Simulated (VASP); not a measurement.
# Hf in VASP: relaxation of the atoms with PBE

Aim: the relaxation of the atoms of Hf with PBE.

Everything below comes from runs of VASP 6.6.1. Logs are shortened: lines on timing, memory, paths and dates and some standing lists are left out, and cuts for length are marked.

### 1 The cell of the first run

The cell holds a slab with vacuum, 5 atoms: a = 3.205 Å, b = 3.205 Å, c = 25.135 Å, α = 90.00°, β = 90.00°, γ = 120.00°.

### 2 Relaxation of the atoms, PBE

Contents of INCAR:

```
SYSTEM = Hf
ALGO     = Normal         ! electronic algorithm
DIPOL    = 0.5 0.5 0.500
EDIFF    = 1E-6           ! SCF threshold, eV
EDIFFG   = -0.02          ! ionic threshold
ENCUT    = 520            ! plane-wave cutoff, eV
GGA      = PE             ! functional
IBRION   = 2              ! ionic algorithm
IDIPOL   = 3            
ISIF     = 2              ! what is computed and relaxed
ISMEAR   = 0              ! smearing method
LASPH    = .TRUE.         ! aspherical terms in the spheres
LCHARG   = .FALSE.        ! write CHGCAR
LDIPOL   = .TRUE.       
LREAL    = .FALSE.        ! projectors in reciprocal space
LWAVE    = .FALSE.        ! write WAVECAR
NELM     = 100            ! most SCF steps
NSW      = 80             ! ionic steps
PREC     = Accurate       ! precision mode
SIGMA    = 0.1            ! smearing width, eV
```

Contents of KPOINTS:

```
k-points
0
G
  12 12 1
  0 0 0
```

Contents of POSCAR:

```
Hf
1.0
    3.2047645027      0.0000000000      0.0000000000
   -1.6023822513      2.7754074724      0.0000000000
    0.0000000000      0.0000000000     25.1351545635
Hf
5
Direct
    0.3333333333      0.6666666667      0.2983868661
    0.6666666667      0.3333333333      0.3991934331
    0.3333333333      0.6666666667      0.5000000000
    0.6666666667      0.3333333333      0.6008065669
    0.3333333333      0.6666666667      0.7016131339
```

Potentials or basis: VASP PAW PBE potentials, release 64 (Hf_pv).

Command:

```sh
cat potpaw_PBE.64/Hf_pv/POTCAR > POTCAR
mpirun -np 1 vasp_std > vasp.out
```

OUTCAR:

```text
SYSTEM = Hf
   EDIFF = 1E-6
   EDIFFG = -0.02
   ENCUT = 520
   GGA = PE
   IBRION = 2
   ISIF = 2
   ISMEAR = 0
   LASPH = .TRUE.
   LREAL = .FALSE.
   NELM = 100
   NSW = 80
   PREC = Accurate

 ion  position               nearest neighbor table
   1  0.333  0.667  0.298-   2 3.14   2 3.14   2 3.14
   2  0.667  0.333  0.399-   3 3.14   3 3.14   3 3.14   1 3.14   1 3.14   1 3.14
   3  0.333  0.667  0.500-   2 3.14   4 3.14   2 3.14   4 3.14   2 3.14   4 3.14
   4  0.667  0.333  0.601-   3 3.14   3 3.14   3 3.14   5 3.14   5 3.14   5 3.14
   5  0.333  0.667  0.702-   4 3.14   4 3.14   4 3.14

  LATTYP: Found a hexagonal cell.
 ALAT       =     3.2047645027
 C/A-ratio  =     7.8430582161

  Lattice vectors:

 A1 = (   3.2047645027,   0.0000000000,   0.0000000000)
 A2 = (  -1.6023822513,   2.7754074724,   0.0000000000)
 A3 = (   0.0000000000,   0.0000000000,  25.1351545635)

Analysis of symmetry for initial positions (statically):
=====================================================================
 Subroutine PRICEL returns:
 Original cell was already a primitive cell.

 Routine SETGRP: Setting up the symmetry group for a
 hexagonal supercell.

 Subroutine GETGRP returns: Found 12 space group operations
 (whereof 12 operations were pure point group operations)
 out of a pool of 24 trial point group operations.

The static configuration has the point symmetry D_3h.

Analysis of symmetry for dynamics (positions and initial velocities):
=====================================================================
 Subroutine PRICEL returns:
 Original cell was already a primitive cell.

 Routine SETGRP: Setting up the symmetry group for a
 hexagonal supercell.

 Subroutine GETGRP returns: Found 12 space group operations
 (whereof 12 operations were pure point group operations)
 out of a pool of 24 trial point group operations.

The dynamic configuration has the point symmetry D_3h.

 Subroutine INISYM returns: Found 12 space group operations
 (whereof 12 operations are pure point group operations),
 and found     1 'primitive' translations

----------------------------------------------------------------------------------------

                                     Primitive cell

  volume of cell :     223.5653

  direct lattice vectors                    reciprocal lattice vectors
     3.204764503  0.000000000  0.000000000     0.312035408  0.180153727  0.000000000
    -1.602382251  2.775407472  0.000000000     0.000000000  0.360307454  0.000000000
     0.000000000  0.000000000 25.135154563     0.000000000  0.000000000  0.039784915

  length of vectors
     3.204764503  3.204764503 25.135154563     0.360307454  0.360307454  0.039784915

  position of ions in fractional coordinates (direct lattice)
     0.333333333  0.666666667  0.298386866
     0.666666667  0.333333333  0.399193433
     0.333333333  0.666666667  0.500000000
     0.666666667  0.333333333  0.600806567
     0.333333333  0.666666667  0.701613134

  ion indices of the primitive-cell ions
   primitive index   ion index
                 1           1
                 2           2
                 3           3
                 4           4
                 5           5

----------------------------------------------------------------------------------------

 KPOINTS: k-points

Automatic generation of k-mesh.
 Grid dimensions read from file:
 generate k-points for:   12   12    1

 Generating k-lattice:

  Cartesian coordinates                     Fractional coordinates (reciprocal lattice)
     0.026002951  0.015012811  0.000000000     0.083333333  0.000000000  0.000000000
     0.000000000  0.030025621  0.000000000     0.000000000  0.083333333  0.000000000
     0.000000000  0.000000000  0.039784915     0.000000000  0.000000000  1.000000000

  Length of vectors
     0.030025621  0.030025621  0.039784915

  Shift w.r.t. Gamma in fractional coordinates (k-lattice)
     0.000000000  0.000000000  0.000000000

 Subroutine IBZKPT returns following result:
 ===========================================

 Found     19 irreducible k-points:

 Following reciprocal coordinates:
            Coordinates               Weight
  0.000000  0.000000  0.000000      1.000000
  0.083333 -0.000000  0.000000      6.000000
  0.166667 -0.000000  0.000000      6.000000
  0.250000 -0.000000  0.000000      6.000000
  0.333333 -0.000000  0.000000      6.000000
  0.416667 -0.000000  0.000000      6.000000
[... 11 lines left out ...]
  0.333333  0.250000  0.000000     12.000000
  0.333333  0.333333  0.000000      2.000000
   k-points           NKPTS =     19   k-points in BZ     NKDIM =     19   number of bands    NBANDS=     30
   number of dos      NEDOS =    301   number of ions     NIONS =      5
   total plane-waves  NPLWV = 110592
   dimension x,y,z NGX =    24 NGY =   24 NGZ =  192
   dimension x,y,z NGXF=    48 NGYF=   48 NGZF=  384
   ions per type =               5
   NGX,Y,Z   is equivalent  to a cutoff of  12.45, 12.45, 12.70 a.u.
   NGXF,Y,Z  is equivalent  to a cutoff of  24.90, 24.90, 25.40 a.u.
 SYSTEM =  Hf
   PREC   = accura    normal or accurate (medium, high low for compatibility)
   ISTART =      0    job   : 0-new  1-cont  2-samecut
   ICHARG =      2    charge: 1-file 2-atom 10-const
   ISPIN  =      1    spin polarized calculation?
   LNONCOLLINEAR =      F non collinear calculations
   LSORBIT =      F    spin-orbit coupling
   LASPH  =      T    aspherical Exc in radial PAW
   ENCUT  =  520.0 eV  38.22 Ry    6.18 a.u.   5.96  5.96 46.73*2*pi/ulx,y,z
   NELM   =    100;   NELMIN=  2; NELMDL= -5     # of ELM steps
   EDIFF  = 0.1E-05   stopping-criterion for ELM
   LREAL  =      F    real-space projection
   EDIFFG = -.2E-01   stopping-criterion for IOM
   NSW    =     80    number of steps for IOM
   IBRION =      2    ionic relax: 0-MD 1-quasi-New 2-CG
   NFREE  =      1    steps in history (QN), initial steepest desc. (CG)
   ISIF   =      2    stress and relaxation
   ISYM   =      2    0-nonsym 1-usesym 2-fastsym
   POTIM  = 0.5000    time-step for ionic-motion
   TEBEG  =    0.0;   TEEND  =   0.0 temperature during run
   PSTRESS=    0.0 pullay stress
   NELECT =      50.0000    total number of electrons
   NUPDOWN=      -1.0000    fix difference up-down
   EMIN   =  10.00;   EMAX   =-10.00  energy-range for DOS
   EFERMI =   0.00;   METHOD = LEGACY
   ISMEAR =     0;   SIGMA  =   0.10  broadening in eV -4-tet -1-fermi 0-gaus
   EFERMI_NEDOS =   21; number of points for ismear=-14 and -15
   IALGO  =     38    algorithm
   IMIX   =      4    mixing-type and parameters
     AMIX     =   0.40;   BMIX     =  1.00
     AMIX_MAG =   1.60;   BMIX_MAG =  1.00
  volume/ion in A,a.u.               =      44.71       301.74
  Fermi-wavevector in a.u.,A,eV,Ry     =   0.993718  1.877856 13.435432  0.987476
  Thomas-Fermi vector in A             =   2.125620
   LORBIT       =      0    0 simple, 1 ext, 2 COOP (PROOUT), +10 PAW based schemes
   GGA     = PE    functional components
   LHFCALC =     F    Hartree Fock is set to
   AEXX    =    0.0000 exact exchange contribution
   IVDW    =     0    specifies the selected vdW correction
   LEPSILON=     F    determine dielectric tensor
   LRPA    =     F    only Hartree local field effects (RPA)
 conjugate gradient relaxation of ions
 non-spin polarized calculation
 Gauss-broadening in eV      SIGMA  =   0.10
  energy-cutoff  :      520.00
  volume of cell :      223.57
 maximum number of plane-waves:      6068
 NGX is ok and might be reduce to    24

--------------------------------------- Ionic step        1  -------------------------------------------

 number of electron      50.0000011 magnetization

 Free energy of the ion-electron system (eV)
  ---------------------------------------------------
  ext. energy  EPLUGINS =         0.00000000
  ---------------------------------------------------
  free energy    TOTEN  =       -47.57694606 eV

  energy without entropy =      -47.53088515  energy(sigma->0) =      -47.55391561

------------------------ aborting loop because EDIFF is reached ----------------------------------------

  FORCE on cell =-STRESS in cart. coord.  units (eV):
  Direction    XX          YY          ZZ          XY          YZ          ZX
  --------------------------------------------------------------------------------------
  -------------------------------------------------------------------------------------
  Total       -2.5940683     -2.5940683     -3.0486418     -0.0000000      0.0000000      0.0000000
  in kB      -18.5903494    -18.5903494    -21.8480431     -0.0000000      0.0000000      0.0000000
  external PRESSURE =     -19.6762473 kB  Pullay stress =       0.0000000 kB
[... 260 lines left out ...]
--------------------------------------- Ionic step        8  -------------------------------------------

 number of electron      50.0000012 magnetization

 dipolmoment           0.000000      0.000000      0.000000 electrons x Angstroem

------------------------ aborting loop because EDIFF is reached ----------------------------------------

  FORCE on cell =-STRESS in cart. coord.  units (eV):
  Direction    XX          YY          ZZ          XY          YZ          ZX
  --------------------------------------------------------------------------------------
  -------------------------------------------------------------------------------------
  Total       -1.5635831     -1.5635831     -0.1107455     -0.0000000      0.0000000      0.0000000
  in kB      -11.2053939    -11.2053939     -0.7936560     -0.0000000      0.0000000      0.0000000
  external PRESSURE =      -7.7348146 kB  Pullay stress =       0.0000000 kB
[... 26 lines left out ...]
--------------------------------------- Ionic step        9  -------------------------------------------

 number of electron      50.0000012 magnetization

 dipolmoment           0.000000      0.000000     -0.000000 electrons x Angstroem

 Free energy of the ion-electron system (eV)
  ---------------------------------------------------
  ext. energy  EPLUGINS =         0.00000000
  ---------------------------------------------------
  free energy    TOTEN  =       -47.71747289 eV

  energy without entropy =      -47.68389661  energy(sigma->0) =      -47.70068475

 E-fermi :   0.3583     XC(G=0):  -6.4213

 val. band max:        0.3382914258   @ k =   0.3333   0.1667   0.0000
 cond. band min:       0.3621447570   @ k =   0.3333  -0.0000   0.0000
 fundamental gap:      0.0238533312
 Fermi energy:         0.3583369270

 k-point     1 :       0.0000    0.0000    0.0000
  band No.  band energies     occupation
      1     -30.7089      2.00000
      2     -30.6690      2.00000
      3     -30.3673      2.00000
      4     -30.1043      2.00000
      5     -30.1043      2.00000
      6     -30.1041      2.00000
[... 616 lines left out ...]
     29       0.5650      0.00348
     30       0.7870      0.00000

------------------------ aborting loop because EDIFF is reached ----------------------------------------

 vacuum level on the upper side and lower side of the slab       (xc-potential included)        -0.005        -0.005

  FORCE on cell =-STRESS in cart. coord.  units (eV):
  Direction    XX          YY          ZZ          XY          YZ          ZX
  --------------------------------------------------------------------------------------
  -------------------------------------------------------------------------------------
  Total       -1.5459577     -1.5459577     -0.0138900     -0.0000000      0.0000000     -0.0000000
  in kB      -11.0790816    -11.0790816     -0.0995422     -0.0000000      0.0000000     -0.0000000
  external PRESSURE =      -7.4192352 kB  Pullay stress =       0.0000000 kB
[... 20 lines left out ...]
  FREE ENERGIE OF THE ION-ELECTRON SYSTEM (eV)
  ---------------------------------------------------
  free  energy   TOTEN  =       -47.7174728892 eV

  energy  without entropy=      -47.6838966086  energy(sigma->0) =      -47.70068475

 reached required accuracy - stopping structural energy minimisation

 vacuum level on the upper side and lower side of the slab         4.746         4.746
```

Wall time 28 min (1 thread of AMD EPYC (Zen 3), shared host); peak memory 0.35 GiB.

Results:

* Free energy: -47.7175 eV
* Energy gained by relaxing: 28.1 meV/atom
* Ionic steps: 9
* Band gap on the k mesh: zero (bands 25 and 26 overlap by 1.50 eV)

Forces on the atoms (eV/Å):
```
Hf   0.000  0.000  0.002
Hf   0.000  0.000  0.002
Hf   0.000  0.000  0.000
Hf   0.000  0.000 -0.002
Hf   0.000  0.000 -0.002
```

Step by step:
```tsv
step	energy change (eV)	largest force (eV/Å)	pressure (GPa)
1	0.0000	0.7819	-1.97
2	-0.0875	0.4840	-1.69
3	-0.1347	0.0761	-1.17
4	-0.1347	0.0774	-1.14
5	-0.1357	0.0736	-1.10
6	-0.1382	0.0638	-0.98
7	-0.1403	0.0433	-0.71
8	-0.1402	0.0506	-0.77
9	-0.1405	0.0022	-0.74
```

Final structure:
```
Hf
1.0
     3.20476    0.00000    0.00000
    -1.60238    2.77541    0.00000
     0.00000    0.00000   25.13515
Hf
5
Direct
  0.33333 0.66667 0.30332
  0.66667 0.33333 0.39721
  0.33333 0.66667 0.50000
  0.66667 0.33333 0.60279
  0.33333 0.66667 0.69668
```

Levels at points of the mesh, in eV from the Fermi level:
| k point | band 22 | band 23 | band 24 | band 25 | band 26 | band 27 | band 28 | band 29 |
| --- | --- | --- | --- | --- | --- | --- | --- | --- |
| (0.00, 0.00, 0.00) | -0.04 | 0.51 | 0.52 | 1.01 | 1.01 | 1.11 | 1.11 | 1.14 |
| (0.50, 0.00, 0.00) | -1.29 | -1.14 | -0.88 | 0.34 | 0.45 | 1.02 | 1.31 | 1.33 |

Caveat: spin-orbit coupling is left out, which moves the levels of the heavy elements.

The gap in the log of VASP goes by the Fermi energy; the results here count the filled bands.